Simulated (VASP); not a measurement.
# RaSi (Pm-3m) in VASP: notebook

RaSi is run at these levels: PBEsol; tasks: single point.

Everything below comes from runs of VASP 6.6.1. Logs are shortened: lines on timing, memory, paths and dates and some standing lists are left out, and cuts for length are marked.

### 1 The cell of the first run

The structure is cubic, space group Pm-3m (No. 221). Conventional cell: a = 4.045 Å, b = 4.045 Å, c = 4.045 Å, α = 90.00°, β = 90.00°, γ = 90.00°. Ra (site symmetry m-3m) has 8 Si at 3.50 Å and 6 Ra at 4.04 Å within 4.6 Å. Within 4.6 Å of Si (site symmetry m-3m) lie 8 Ra at 3.50 Å and 6 Si at 4.04 Å.

### 2 Single point, PBEsol

Input file INCAR:

```
SYSTEM = RaSi
ALGO = Normal
EDIFF = 1E-6
ENCUT = 500
GGA = PS
GGA_COMPAT = .FALSE.
ISIF = 2
ISMEAR = 0
LASPH = .TRUE.
LCHARG = .FALSE.
LREAL = .FALSE.
LWAVE = .FALSE.
NBANDS = 14
NELM = 120
PREC = Accurate
SIGMA = 0.05
```

Input file KPOINTS:

```
k-points
0
G
  8 8 8
  0 0 0
```

Input file POSCAR:

```
RaSi
1.0
    4.0446653615      0.0000000000      0.0000000000
    0.0000000000      4.0446653615      0.0000000000
    0.0000000000      0.0000000000      4.0446653615
Ra Si
1 1
Direct
    0.0000000000      0.0000000000      0.0000000000
    0.5000000000      0.5000000000      0.5000000000
```

Potentials or basis: VASP PAW PBE potentials, release 64 (Ra_sv, Si).

Launch:

```console
$ cat potpaw_PBE.64/Ra_sv/POTCAR potpaw_PBE.64/Si/POTCAR > POTCAR
$ mpirun -np 1 vasp_std > vasp.out
```

OUTCAR:

```text
SYSTEM = RaSi
   EDIFF = 1E-6
   ENCUT = 500
   GGA = PS
   ISIF = 2
   ISMEAR = 0
   LASPH = .TRUE.
   LREAL = .FALSE.
   NELM = 120
   PREC = Accurate

 ion  position               nearest neighbor table
   1  0.000  0.000  0.000-
   2  0.500  0.500  0.500-

  LATTYP: Found a simple cubic cell.
 ALAT       =     4.0446653615

  Lattice vectors:

 A1 = (   4.0446653615,   0.0000000000,   0.0000000000)
 A2 = (   0.0000000000,   4.0446653615,   0.0000000000)
 A3 = (   0.0000000000,   0.0000000000,   4.0446653615)

Analysis of symmetry for initial positions (statically):
=====================================================================
 Subroutine PRICEL returns:
 Original cell was already a primitive cell.

 Routine SETGRP: Setting up the symmetry group for a
 simple cubic supercell.

 Subroutine GETGRP returns: Found 48 space group operations
 (whereof 48 operations were pure point group operations)
 out of a pool of 48 trial point group operations.

The static configuration has the point symmetry O_h .

Analysis of symmetry for dynamics (positions and initial velocities):
=====================================================================
 Subroutine PRICEL returns:
 Original cell was already a primitive cell.

 Routine SETGRP: Setting up the symmetry group for a
 simple cubic supercell.

 Subroutine GETGRP returns: Found 48 space group operations
 (whereof 48 operations were pure point group operations)
 out of a pool of 48 trial point group operations.

The dynamic configuration has the point symmetry O_h .

 Subroutine INISYM returns: Found 48 space group operations
 (whereof 48 operations are pure point group operations),
 and found     1 'primitive' translations

----------------------------------------------------------------------------------------

                                     Primitive cell

  volume of cell :      66.1680

  direct lattice vectors                    reciprocal lattice vectors
     4.044665361  0.000000000  0.000000000     0.247239242  0.000000000  0.000000000
     0.000000000  4.044665361  0.000000000     0.000000000  0.247239242  0.000000000
     0.000000000  0.000000000  4.044665361     0.000000000  0.000000000  0.247239242

  length of vectors
     4.044665361  4.044665361  4.044665361     0.247239242  0.247239242  0.247239242

  position of ions in fractional coordinates (direct lattice)
     0.000000000  0.000000000  0.000000000
     0.500000000  0.500000000  0.500000000

  ion indices of the primitive-cell ions
   primitive index   ion index
                 1           1
                 2           2

----------------------------------------------------------------------------------------

 KPOINTS: k-points

Automatic generation of k-mesh.
 Grid dimensions read from file:
 generate k-points for:    8    8    8

 Generating k-lattice:

  Cartesian coordinates                     Fractional coordinates (reciprocal lattice)
     0.030904905  0.000000000  0.000000000     0.125000000  0.000000000  0.000000000
     0.000000000  0.030904905  0.000000000     0.000000000  0.125000000  0.000000000
     0.000000000  0.000000000  0.030904905     0.000000000  0.000000000  0.125000000

  Length of vectors
     0.030904905  0.030904905  0.030904905

  Shift w.r.t. Gamma in fractional coordinates (k-lattice)
     0.000000000  0.000000000  0.000000000

 Subroutine IBZKPT returns following result:
 ===========================================

 Found     35 irreducible k-points:

 Following reciprocal coordinates:
            Coordinates               Weight
  0.000000  0.000000  0.000000      1.000000
  0.125000  0.000000  0.000000      6.000000
  0.250000  0.000000  0.000000      6.000000
  0.375000  0.000000  0.000000      6.000000
  0.500000  0.000000  0.000000      3.000000
  0.125000  0.125000  0.000000     12.000000
[... 16 lines left out ...]
  0.375000  0.375000  0.125000     24.000000
  0.500000  0.375000  0.125000     24.000000
 [... further k-points ...]
   k-points           NKPTS =     35   k-points in BZ     NKDIM =     35   number of bands    NBANDS=     14
   number of dos      NEDOS =    301   number of ions     NIONS =      2
   total plane-waves  NPLWV =  27000
   dimension x,y,z NGX =    30 NGY =   30 NGZ =   30
   dimension x,y,z NGXF=    60 NGYF=   60 NGZF=   60
   ions per type =               1   1
   NGX,Y,Z   is equivalent  to a cutoff of  12.33, 12.33, 12.33 a.u.
   NGXF,Y,Z  is equivalent  to a cutoff of  24.66, 24.66, 24.66 a.u.
 SYSTEM =  RaSi
   PREC   = accura    normal or accurate (medium, high low for compatibility)
   ISTART =      0    job   : 0-new  1-cont  2-samecut
   ICHARG =      2    charge: 1-file 2-atom 10-const
   ISPIN  =      1    spin polarized calculation?
   LNONCOLLINEAR =      F non collinear calculations
   LSORBIT =      F    spin-orbit coupling
   LASPH  =      T    aspherical Exc in radial PAW
   ENCUT  =  500.0 eV  36.75 Ry    6.06 a.u.   7.37  7.37  7.37*2*pi/ulx,y,z
   NELM   =    120;   NELMIN=  2; NELMDL= -5     # of ELM steps
   EDIFF  = 0.1E-05   stopping-criterion for ELM
   LREAL  =      F    real-space projection
   EDIFFG = 0.1E-04   stopping-criterion for IOM
   NSW    =      0    number of steps for IOM
   IBRION =     -1    ionic relax: 0-MD 1-quasi-New 2-CG
   NFREE  =      0    steps in history (QN), initial steepest desc. (CG)
   ISIF   =      2    stress and relaxation
   ISYM   =      2    0-nonsym 1-usesym 2-fastsym
   POTIM  = 0.5000    time-step for ionic-motion
   TEBEG  =    0.0;   TEEND  =   0.0 temperature during run
   PSTRESS=    0.0 pullay stress
   NELECT =      14.0000    total number of electrons
   NUPDOWN=      -1.0000    fix difference up-down
   EMIN   =  10.00;   EMAX   =-10.00  energy-range for DOS
   EFERMI =   0.00;   METHOD = LEGACY
   ISMEAR =     0;   SIGMA  =   0.05  broadening in eV -4-tet -1-fermi 0-gaus
   EFERMI_NEDOS =   21; number of points for ismear=-14 and -15
   IALGO  =     38    algorithm
   IMIX   =      4    mixing-type and parameters
     AMIX     =   0.40;   BMIX     =  1.00
     AMIX_MAG =   1.60;   BMIX_MAG =  1.00
  volume/ion in A,a.u.               =      33.08       223.26
  Fermi-wavevector in a.u.,A,eV,Ry     =   0.975517  1.843460 12.947763  0.951634
  Thomas-Fermi vector in A             =   2.106063
   LORBIT       =      0    0 simple, 1 ext, 2 COOP (PROOUT), +10 PAW based schemes
   GGA     = PS    functional components
   LHFCALC =     F    Hartree Fock is set to
   AEXX    =    0.0000 exact exchange contribution
   IVDW    =     0    specifies the selected vdW correction
   LEPSILON=     F    determine dielectric tensor
   LRPA    =     F    only Hartree local field effects (RPA)
 non-spin polarized calculation
 Gauss-broadening in eV      SIGMA  =   0.05
  energy-cutoff  :      500.00
  volume of cell :       66.17
 maximum number of plane-waves:      1743
 NGX is ok and might be reduce to    30
   NGX = 15   NGY = 15   NGZ = 15

 number of electron      14.0000003 magnetization

 Free energy of the ion-electron system (eV)
  ---------------------------------------------------
  ext. energy  EPLUGINS =         0.00000000
  ---------------------------------------------------
  free energy    TOTEN  =        -7.14353129 eV

  energy without entropy =       -7.14116689  energy(sigma->0) =       -7.14234909

 E-fermi :   4.5995     XC(G=0):  -9.4301

 val. band max:        4.5955797479   @ k =   0.3750   0.2500   0.2500
 cond. band min:       4.6252188326   @ k =   0.5000   0.1250   0.0000
 fundamental gap:      0.0296390847
 Fermi energy:         4.5994677889

 k-point     1 :       0.0000    0.0000    0.0000
  band No.  band energies     occupation
      1     -25.0533      2.00000
      2      -6.5136      2.00000
      3      -6.5136      2.00000
      4      -6.5136      2.00000
      5      -3.1203      2.00000
      6       5.1385      0.00000
      7       5.1385      0.00000
      8       5.8685      0.00000
      9       5.8685      0.00000
     10       5.8685      0.00000
     11       8.5376      0.00000
     12      10.5978      0.00000
     13      10.5978      0.00000
     14      10.5978      0.00000

 k-point     2 :       0.1250    0.0000    0.0000
  band No.  band energies     occupation
      1     -25.0460      2.00000
      2      -6.7501      2.00000
      3      -6.4945      2.00000
      4      -6.4945      2.00000
      5      -2.8562      2.00000
      6       4.5193      1.97660
      7       5.2517      0.00000
      8       5.7174      0.00000
      9       5.7174      0.00000
     10       6.1601      0.00000
     11       9.3135      0.00000
     12      10.4571      0.00000
     13      10.4571      0.00000
     14      10.6883      0.00000

 k-point     3 :       0.2500    0.0000    0.0000
  band No.  band energies     occupation
      1     -25.0285      2.00000
      2      -7.2258      2.00000
      3      -6.4478      2.00000
      4      -6.4478      2.00000
      5      -2.2557      2.00000
      6       3.2366      2.00000
      7       5.3641      0.00000
      8       5.3641      0.00000
      9       5.5781      0.00000
     10       7.3831      0.00000
     11       9.9477      0.00000
     12      10.4672      0.00000
     13      10.4672      0.00000
     14      10.5444      0.00000
[... 324 lines left out ...]
 k-point    23 :       0.3750    0.3750    0.1250
  band No.  band energies     occupation
      1     -24.9634      2.00000
      2      -7.3399      2.00000
      3      -7.2648      2.00000
      4      -6.4621      2.00000
      5      -1.7793      2.00000
      6       3.2039      2.00000
      7       3.8421      2.00000
      8       5.0258      0.00000
      9       6.6801      0.00000
     10       8.5291      0.00000
     11       8.5634      0.00000
     12       9.6444      0.00000
     13      10.7125      0.00000
     14      11.2911      0.00000

 k-point    24 :       0.5000    0.3750    0.1250
  band No.  band energies     occupation
      1     -24.9563      2.00000
      2      -7.4353      2.00000
      3      -7.2510      2.00000
      4      -6.4418      2.00000
      5      -1.8416      2.00000
      6       3.4040      2.00000
      7       3.6598      2.00000
      8       5.2288      0.00000
      9       6.2626      0.00000
     10       8.3863      0.00000
     11       8.5406      0.00000
     12       9.8933      0.00000
     13      10.8464      0.00000
     14      11.8090      0.00000

 [... further k-points ...]

------------------------ aborting loop because EDIFF is reached ----------------------------------------

  FORCE on cell =-STRESS in cart. coord.  units (eV):
  Direction    XX          YY          ZZ          XY          YZ          ZX
  --------------------------------------------------------------------------------------
  -------------------------------------------------------------------------------------
  Total       -0.0602717     -0.0602717     -0.0602717      0.0000000      0.0000000     -0.0000000
  in kB       -1.4594054     -1.4594054     -1.4594054      0.0000000      0.0000000     -0.0000000
  external PRESSURE =      -1.4594054 kB  Pullay stress =       0.0000000 kB

 VOLUME and BASIS-vectors are now :
 -----------------------------------------------------------------------------
  energy-cutoff  :      500.00
  volume of cell :       66.17
      direct lattice vectors                 reciprocal lattice vectors
     4.044665361  0.000000000  0.000000000     0.247239242  0.000000000  0.000000000
     0.000000000  4.044665361  0.000000000     0.000000000  0.247239242  0.000000000
     0.000000000  0.000000000  4.044665361     0.000000000  0.000000000  0.247239242

 POSITION                                       TOTAL-FORCE (eV/Angst)
 -----------------------------------------------------------------------------------
      0.00000      0.00000      0.00000         0.000000      0.000000      0.000000
      2.02233      2.02233      2.02233         0.000000      0.000000      0.000000
 -----------------------------------------------------------------------------------
    total drift:                               -0.000000     -0.000000     -0.000000

  FREE ENERGIE OF THE ION-ELECTRON SYSTEM (eV)
  ---------------------------------------------------
  free  energy   TOTEN  =        -7.1435312895 eV

  energy  without entropy=       -7.1411668944  energy(sigma->0) =       -7.14234909
```

Wall time 22 s (1 thread of Intel Xeon Platinum 8259CL at 2.50GHz (Skylake/Cascade Lake), shared host); peak memory 0.2 GiB.

Results:

```
Free energy            : -7.1435 eV
Pressure               : -0.1 GPa
Band gap on the k mesh : zero (bands 7 and 8 overlap by 3.16 eV)
```

Levels at points of the mesh, in eV from the Fermi level:
```csv
k point,band 3,band 4,band 5,band 6,band 7,band 8,band 9,band 10,band 11,band 12
"(0.00, 0.00, 0.00)",-11.11,-11.11,-7.72,0.54,0.54,1.27,1.27,1.27,3.94,6.00
"(0.50, 0.00, 0.00)",-10.98,-10.98,-5.85,-3.02,0.30,0.30,1.75,3.70,6.19,6.53
"(0.50, 0.50, 0.00)",-12.01,-10.87,-6.64,-0.51,-0.51,0.81,1.42,3.46,3.46,3.67
"(0.50, 0.50, 0.50)",-11.80,-11.80,-5.72,-2.40,-2.40,-2.40,6.02,6.02,6.02,8.92
```

Caveat: the PAW data sets were made with another functional, which shifts forces and pressure a little; spin-orbit coupling is left out, which moves the levels of the heavy elements.

(Continued in part 2 of 2.)

The gap in the log of VASP goes by the Fermi energy; the results here count the filled bands.